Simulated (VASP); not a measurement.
# Te8PtW3 in VASP: single point with PBEsol

Aim: the single point of Te8PtW3 with PBEsol.

Everything below comes from runs of VASP 6.6.1. Logs are shortened: lines on timing, memory, paths and dates and some standing lists are left out, and cuts for length are marked.

## (1) The cell of the first run

The cell holds a slab with vacuum, 12 atoms: a = 6.991 Å, b = 6.991 Å, c = 18.000 Å, α = 90.00°, β = 90.00°, γ = 120.00°.

## (2) Single point, PBEsol

Input file INCAR:

```
ALGO     = Normal         # electronic algorithm
EDIFF    = 1E-6           # SCF threshold, eV
ENCUT    = 400            # plane-wave cutoff, eV
GGA      = PS             # functional
GGA_COMPAT= F            
ISIF     = 2              # what is computed and relaxed
ISMEAR   = -1             # smearing method
LASPH    = T              # aspherical terms in the spheres
LCHARG   = F              # write CHGCAR
LREAL    = F              # projectors in reciprocal space
LWAVE    = F              # write WAVECAR
NBANDS   = 62             # bands
NELM     = 120            # most SCF steps
NELMDL   = -8           
PREC     = Accurate       # precision mode
SIGMA    = 0.05           # smearing width, eV
```

Input file KPOINTS:

```
Automatic mesh
0
Gamma
  2 2 2
  0.5 0.5 0.5
```

Input file POSCAR:

```
Te8PtW3
1.0
    6.9911180000      0.0000000000      0.0000000000
   -3.4955580000      6.0544860000      0.0000000000
    0.0000000000      0.0000000000     18.0000000000
Pt W Te
1 3 8
Direct
    0.1725730000      0.3318170000      0.5014280000
    0.1613300000      0.8299640000      0.5004500000
    0.6772640000      0.3449150000      0.4961450000
    0.6686950000      0.8360570000      0.5005140000
    0.3214790000      0.1591760000      0.6017720000
    0.3260310000      0.6693960000      0.5997670000
    0.8437090000      0.1700900000      0.5981010000
    0.8329240000      0.6594420000      0.6022880000
    0.3326890000      0.1557130000      0.4011120000
    0.3244720000      0.6645170000      0.3991270000
    0.8375690000      0.1703970000      0.4011650000
    0.8299630000      0.6560670000      0.3985850000
```

Potentials or basis: VASP PAW PBE potentials, release 64 (Pt, W_sv, Te).

Run with:

```sh
$ cat potpaw_PBE.64/Pt/POTCAR potpaw_PBE.64/W_sv/POTCAR potpaw_PBE.64/Te/POTCAR > POTCAR
$ mpirun -np 1 vasp_std > vasp.out
```

OUTCAR:

```text
EDIFF = 1E-6
   ENCUT = 400
   GGA = PS
   ISIF = 2
   ISMEAR = -1
   LASPH = T
   LREAL = F
   NELM = 120
   NELMDL = -8
   PREC = Accurate

 ion  position               nearest neighbor table
   1  0.173  0.332  0.501-   7 2.64   5 2.66   6 2.71  11 2.72   9 2.72  10 2.73   2 3.47   3 3.48

   2  0.161  0.830  0.500-   6 2.66   9 2.66  10 2.70   5 2.70   8 2.70  12 2.72   3 3.39   4 3.47
                             1 3.47
   3  0.677  0.345  0.496-  12 2.58  11 2.65   8 2.70   9 2.70   7 2.76   5 2.87   2 3.39   4 3.46
                             1 3.48
   4  0.669  0.836  0.501-   7 2.68  11 2.70   6 2.74   8 2.76  12 2.76  10 2.77   3 3.46   2 3.47

   5  0.321  0.159  0.602-   1 2.66   2 2.70   3 2.87   7 3.38   6 3.44   8 3.46   8 3.54   6 3.55
                             9 3.61   7 3.61
   6  0.326  0.669  0.600-   2 2.66   1 2.71   4 2.74   8 3.41   7 3.43   5 3.44   5 3.55   7 3.56
                             8 3.58  10 3.61
   7  0.844  0.170  0.598-   1 2.64   4 2.68   3 2.76   5 3.38   6 3.43   8 3.46   8 3.53  11 3.55
                             6 3.56   5 3.61
   8  0.833  0.659  0.602-   3 2.70   2 2.70   4 2.76   6 3.41   5 3.46   7 3.46   7 3.53   5 3.54
                             6 3.58  12 3.67
   9  0.333  0.156  0.401-   2 2.66   3 2.70   1 2.72  10 3.41  11 3.48  12 3.49  12 3.50  11 3.51
                            10 3.59   5 3.61
  10  0.324  0.665  0.399-   2 2.70   1 2.73   4 2.77   9 3.41  12 3.43  11 3.43  11 3.56  12 3.56
                             9 3.59   6 3.61
  11  0.838  0.170  0.401-   3 2.65   4 2.70   1 2.72  12 3.42  10 3.43   9 3.48   9 3.51   7 3.55
                            10 3.56  12 3.57
  12  0.830  0.656  0.399-   3 2.58   2 2.72   4 2.76  11 3.42  10 3.43   9 3.49   9 3.50  10 3.56
                            11 3.57   8 3.67

  LATTYP: Found a hexagonal cell.
 ALAT       =     6.9911180000
 C/A-ratio  =     2.5746954922

  Lattice vectors:

 A1 = (   6.9911180000,   0.0000000000,   0.0000000000)
 A2 = (  -3.4955580000,   6.0544860000,   0.0000000000)
 A3 = (   0.0000000000,   0.0000000000,  18.0000000000)

Analysis of symmetry for initial positions (statically):
=====================================================================
 Subroutine PRICEL returns:
 Original cell was already a primitive cell.

 Routine SETGRP: Setting up the symmetry group for a
 hexagonal supercell.

 Subroutine GETGRP returns: Found  1 space group operations
 (whereof  1 operations were pure point group operations)
 out of a pool of 24 trial point group operations.

The static configuration has the point symmetry C_1 .

Analysis of symmetry for dynamics (positions and initial velocities):
=====================================================================
 Subroutine PRICEL returns:
 Original cell was already a primitive cell.

 Routine SETGRP: Setting up the symmetry group for a
 hexagonal supercell.

 Subroutine GETGRP returns: Found  1 space group operations
 (whereof  1 operations were pure point group operations)
 out of a pool of 24 trial point group operations.

The dynamic configuration has the point symmetry C_1 .

 Subroutine INISYM returns: Found  1 space group operations
 (whereof  1 operations are pure point group operations),
 and found     1 'primitive' translations

----------------------------------------------------------------------------------------

                                     Primitive cell

  volume of cell :     761.8973

  direct lattice vectors                    reciprocal lattice vectors
     6.991118000  0.000000000  0.000000000     0.143038638  0.082583370  0.000000000
    -3.495558000  6.054486000  0.000000000     0.000000000  0.165166787  0.000000000
     0.000000000  0.000000000 18.000000000     0.000000000  0.000000000  0.055555556

  length of vectors
     6.991118000  6.991117683 18.000000000     0.165166780  0.165166787  0.055555556

  position of ions in fractional coordinates (direct lattice)
     0.172573000  0.331817000  0.501428000
     0.161330000  0.829964000  0.500450000
     0.677264000  0.344915000  0.496145000
     0.668695000  0.836057000  0.500514000
     0.321479000  0.159176000  0.601772000
     0.326031000  0.669396000  0.599767000
     0.843709000  0.170090000  0.598101000
     0.832924000  0.659442000  0.602288000
     0.332689000  0.155713000  0.401112000
     0.324472000  0.664517000  0.399127000
     0.837569000  0.170397000  0.401165000
     0.829963000  0.656067000  0.398585000

  ion indices of the primitive-cell ions
   primitive index   ion index
                 1           1
                 2           2
                 3           3
                 4           4
                 5           5
                 6           6
                 7           7
                 8           8
                 9           9
                10          10
                11          11
                12          12

----------------------------------------------------------------------------------------

 KPOINTS: Automatic mesh

Automatic generation of k-mesh.
 Grid dimensions read from file:
 generate k-points for:    2    2    2

 Generating k-lattice:

  Cartesian coordinates                     Fractional coordinates (reciprocal lattice)
     0.071519319  0.041291685  0.000000000     0.500000000  0.000000000  0.000000000
     0.000000000  0.082583394  0.000000000     0.000000000  0.500000000  0.000000000
     0.000000000  0.000000000  0.027777778     0.000000000  0.000000000  0.500000000

  Length of vectors
     0.082583390  0.082583394  0.027777778

  Shift w.r.t. Gamma in fractional coordinates (k-lattice)
     0.500000000  0.500000000  0.500000000

 Subroutine IBZKPT returns following result:
 ===========================================

 Found     12 irreducible k-points:

 Following reciprocal coordinates:
            Coordinates               Weight
  0.250000  0.250000  0.250000      2.000000
 -0.250000  0.500000  0.250000      2.000000
  0.500000  0.250000  0.250000      2.000000
 -0.250000 -0.250000  0.250000      2.000000
  0.250000  0.500000  0.250000      2.000000
  0.500000 -0.250000  0.250000      2.000000
 -0.250000  0.250000  0.250000      2.000000
 -0.250000  0.000000  0.250000      2.000000
  0.000000 -0.250000  0.250000      2.000000
  0.250000 -0.250000  0.250000      2.000000
  0.250000 -0.000000  0.250000      2.000000
  0.000000  0.250000  0.250000      2.000000
   k-points           NKPTS =     12   k-points in BZ     NKDIM =     12   number of bands    NBANDS=     62
   number of dos      NEDOS =    301   number of ions     NIONS =     12
   total plane-waves  NPLWV = 276480
   dimension x,y,z NGX =    48 NGY =   48 NGZ =  120
   dimension x,y,z NGXF=    96 NGYF=   96 NGZF=  240
   ions per type =               1   3   8
   NGX,Y,Z   is equivalent  to a cutoff of  11.41, 11.41, 11.08 a.u.
   NGXF,Y,Z  is equivalent  to a cutoff of  22.83, 22.83, 22.17 a.u.
 SYSTEM =  unknown system
   PREC   = accura    normal or accurate (medium, high low for compatibility)
   ISTART =      0    job   : 0-new  1-cont  2-samecut
   ICHARG =      2    charge: 1-file 2-atom 10-const
   ISPIN  =      1    spin polarized calculation?
   LNONCOLLINEAR =      F non collinear calculations
   LSORBIT =      F    spin-orbit coupling
   LASPH  =      T    aspherical Exc in radial PAW
   ENCUT  =  400.0 eV  29.40 Ry    5.42 a.u.  11.40 11.40 29.35*2*pi/ulx,y,z
   NELM   =    120;   NELMIN=  2; NELMDL= -8     # of ELM steps
   EDIFF  = 0.1E-05   stopping-criterion for ELM
   LREAL  =      F    real-space projection
   EDIFFG = 0.1E-04   stopping-criterion for IOM
   NSW    =      0    number of steps for IOM
   IBRION =     -1    ionic relax: 0-MD 1-quasi-New 2-CG
   NFREE  =      0    steps in history (QN), initial steepest desc. (CG)
   ISIF   =      2    stress and relaxation
   ISYM   =      2    0-nonsym 1-usesym 2-fastsym
   POTIM  = 0.5000    time-step for ionic-motion
   TEBEG  =    0.0;   TEEND  =   0.0 temperature during run
   PSTRESS=    0.0 pullay stress
   NELECT =     100.0000    total number of electrons
   NUPDOWN=      -1.0000    fix difference up-down
   EMIN   =  10.00;   EMAX   =-10.00  energy-range for DOS
   EFERMI =   0.00;   METHOD = LEGACY
   ISMEAR =    -1;   SIGMA  =   0.05  broadening in eV -4-tet -1-fermi 0-gaus
   EFERMI_NEDOS =   21; number of points for ismear=-14 and -15
   IALGO  =     38    algorithm
   IMIX   =      4    mixing-type and parameters
     AMIX     =   0.40;   BMIX     =  1.00
     AMIX_MAG =   1.60;   BMIX_MAG =  1.00
  volume/ion in A,a.u.               =      63.49       428.46
  Fermi-wavevector in a.u.,A,eV,Ry     =   0.831973  1.572201  9.417674  0.692179
  Thomas-Fermi vector in A             =   1.944951
   LORBIT       =      0    0 simple, 1 ext, 2 COOP (PROOUT), +10 PAW based schemes
   GGA     = PS    functional components
   LHFCALC =     F    Hartree Fock is set to
   AEXX    =    0.0000 exact exchange contribution
   IVDW    =     0    specifies the selected vdW correction
   LEPSILON=     F    determine dielectric tensor
   LRPA    =     F    only Hartree local field effects (RPA)
 non-spin polarized calculation
  energy-cutoff  :      400.00
  volume of cell :      761.90
 maximum number of plane-waves:     13841
 NGX is ok and might be reduce to    48
   NGX = 23   NGY = 23   NGZ = 59

 number of electron     100.0000000 magnetization

 number of electron      99.9999986 magnetization

 Free energy of the ion-electron system (eV)
  ---------------------------------------------------
  ext. energy  EPLUGINS =         0.00000000
  ---------------------------------------------------
  free energy    TOTEN  =       -75.11118390 eV

  energy without entropy =      -75.03220145  energy(sigma->0) =      -75.07169268

 E-fermi :   0.9056     XC(G=0):  -4.7398

 val. band max:        0.8855352201   @ k =   0.2500   0.5000   0.2500
 cond. band min:       0.9567275733   @ k =  -0.2500   0.0000   0.2500
 fundamental gap:      0.0711923532
 Fermi energy:         0.9055935938

 k-point     1 :       0.2500    0.2500    0.2500
  band No.  band energies     occupation
      1     -73.6093      2.00000
      2     -73.5357      2.00000
      3     -73.5277      2.00000
      4     -37.8854      2.00000
      5     -37.8453      2.00000
      6     -37.8373      2.00000
[... 54 lines left out ...]
     61       2.9876      0.00000
     62       3.7618      0.00000

 k-point     2 :      -0.2500    0.5000    0.2500
  band No.  band energies     occupation
      1     -73.6093      2.00000
      2     -73.5357      2.00000
      3     -73.5276      2.00000
      4     -37.8763      2.00000
      5     -37.8492      2.00000
      6     -37.8434      2.00000
[... 54 lines left out ...]
     61       2.9945      0.00000
     62       3.7818      0.00000

 k-point     3 :       0.5000    0.2500    0.2500
  band No.  band energies     occupation
      1     -73.6093      2.00000
      2     -73.5357      2.00000
      3     -73.5276      2.00000
      4     -37.8835      2.00000
      5     -37.8432      2.00000
      6     -37.8407      2.00000
[... 574 lines left out ...]
     61       3.2446      0.00000
     62       3.2888      0.00000

 k-point    12 :       0.0000    0.2500    0.2500
  band No.  band energies     occupation
      1     -73.6093      2.00000
      2     -73.5357      2.00000
      3     -73.5276      2.00000
      4     -37.8973      2.00000
      5     -37.8456      2.00000
      6     -37.8303      2.00000
[... 54 lines left out ...]
     61       3.3062      0.00000
     62       3.3681      0.00000

------------------------ aborting loop because EDIFF is reached ----------------------------------------

  FORCE on cell =-STRESS in cart. coord.  units (eV):
  Direction    XX          YY          ZZ          XY          YZ          ZX
  --------------------------------------------------------------------------------------
  -------------------------------------------------------------------------------------
  Total        5.3432039      7.5624159      2.0530164     -1.0998586     -1.5227229      0.2398648
  in kB       11.2361082     15.9028412      4.3172438     -2.3128690     -3.2021012      0.5044064
  external PRESSURE =      10.4853977 kB  Pullay stress =       0.0000000 kB

 VOLUME and BASIS-vectors are now :
 -----------------------------------------------------------------------------
  energy-cutoff  :      400.00
  volume of cell :      761.90
      direct lattice vectors                 reciprocal lattice vectors
     6.991118000  0.000000000  0.000000000     0.143038638  0.082583370  0.000000000
    -3.495558000  6.054486000  0.000000000     0.000000000  0.165166787  0.000000000
     0.000000000  0.000000000 18.000000000     0.000000000  0.000000000  0.055555556

 POSITION                                       TOTAL-FORCE (eV/Angst)
 -----------------------------------------------------------------------------------
      0.04659      2.00898      9.02570         0.176227      0.138717     -0.256035
     -1.77331      5.02501      9.00810        -0.699862     -0.269627      0.001965
      3.52916      2.08828      8.93061        -0.766362     -1.061502      1.881023
      1.75244      5.06190      9.00925         0.208852     -0.853518     -0.144006
      1.69109      0.96373     10.83190         1.161804      0.201552     -0.173763
     -0.06059      4.05285     10.79581         0.647990      0.266769      0.166358
      5.30391      1.02981     10.76582        -0.764800     -0.129140      0.199173
      3.51795      3.99258     10.84118        -0.466179      0.248232     -0.290778
      1.78156      0.94276      7.22002         0.226284      0.224480     -0.517182
     -0.05444      4.02331      7.18429         0.551309      0.428735      0.069863
      5.25991      1.03167      7.22097         0.082085     -0.422069     -0.454911
      3.50905      3.97215      7.17453        -0.357348      1.227372     -0.481708
 -----------------------------------------------------------------------------------
    total drift:                               -0.000197      0.000245      0.000706

  FREE ENERGIE OF THE ION-ELECTRON SYSTEM (eV)
  ---------------------------------------------------
  free  energy   TOTEN  =       -75.1111838957 eV

  energy  without entropy=      -75.0322014544  energy(sigma->0) =      -75.07169268
```

Wall time 27 min (1 thread of Oxide Virtual Turin-like, shared host); peak memory 0.72 GiB.

What came out:

* Free energy: -75.1112 eV
* Largest force: 2.292 eV/Å
* Band gap on the k mesh: zero (bands 50 and 51 overlap by 0.12 eV)

Forces on the atoms (eV/Å):
```
Pt   0.176  0.139 -0.256
W   -0.700 -0.270  0.002
W   -0.766 -1.062  1.881
W    0.209 -0.854 -0.144
Te   1.162  0.202 -0.174
Te   0.648  0.267  0.166
Te  -0.765 -0.129  0.199
Te  -0.466  0.248 -0.291
Te   0.226  0.224 -0.517
Te   0.551  0.429  0.070
Te   0.082 -0.422 -0.455
Te  -0.357  1.227 -0.482
```

Levels at points of the mesh, in eV from the Fermi level:
```csv
k point,band 48,band 49,band 50,band 51,band 52,band 53
"(0.25, 0.25, 0.25)",-1.29,-0.43,-0.32,-0.05,0.31,0.62
```

Caveat: the k points lie up to 0.52 Å⁻¹ apart; there is no dipole correction, which matters where the two faces differ; the PAW data sets were made with another functional, which shifts forces and pressure a little; spin-orbit coupling is left out, which moves the levels of the heavy elements.

The gap in the log of VASP goes by the Fermi energy; the results here count the filled bands.